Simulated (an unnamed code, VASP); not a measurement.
Two plane-wave programs on Ge

```
Ge
1.0
     3.99697    0.00000    0.00000
    -1.99848    3.46148    0.00000
     0.00000    0.00000    6.59637
Ge
4
Direct
  0.66667 0.33333 0.04017
  0.33333 0.66667 0.56291
  0.66667 0.33333 0.43709
  0.33333 0.66667 0.93709
```

Alike in both runs: task single point; functional PBEsol; k mesh 12 × 12 × 8; occupations gaussian, width 0.15 eV; no spin polarisation.

```csv
,VASP,unnamed code
version,VASP 6.6.1,unnamed code
potentials or method,"VASP PAW PBE potentials, release 64 (Ge_d)","scalar-relativistic, plane waves, PAW"
plane-wave cutoff (eV),520,420
valence electrons in the cell,56,56
```

VASP gave:

- gap on the k mesh at the Fermi level (eV): none
- pressure (GPa): 0.3
- traceless stress, the component that is largest in VASP (GPa): -2.05
- rms of the force components (eV/Å): 0.501

Problem. Estimate the unnamed code's values.

Solution. gap on the k mesh at the Fermi level (eV): none; pressure (GPa): 0.4; traceless stress, the component that is largest in VASP (GPa): -2.07; rms of the force components (eV/Å): 0.502.

VASP's potentials were made for PBE, not for PBEsol. Atom by atom the forces differ by 0.001 eV/Å (rms over components). A gap of «none» marks a metal or a gap that the smearing closes.

Cost of the runs:

|  | VASP | unnamed code |
| --- | --- | --- |
| wall time | not given | 22 s |
| run on | 1 core | 1 thread |
| processor | Intel Xeon 8259CL | Intel Xeon Platinum 8488C (Sapphire Rapids) |
| launch command | `mpirun -np 1 vasp_std > vasp.out` | `dft run input.yaml --threads 1 --pin off --max-ram 2560MiB --backend cpu --events-out ev --progress --plain --runs-dir out` |

Each time is that of a single run on a shared host, so it is rough. A run may also have computed things that aren't shown. The unnamed code was a development build.
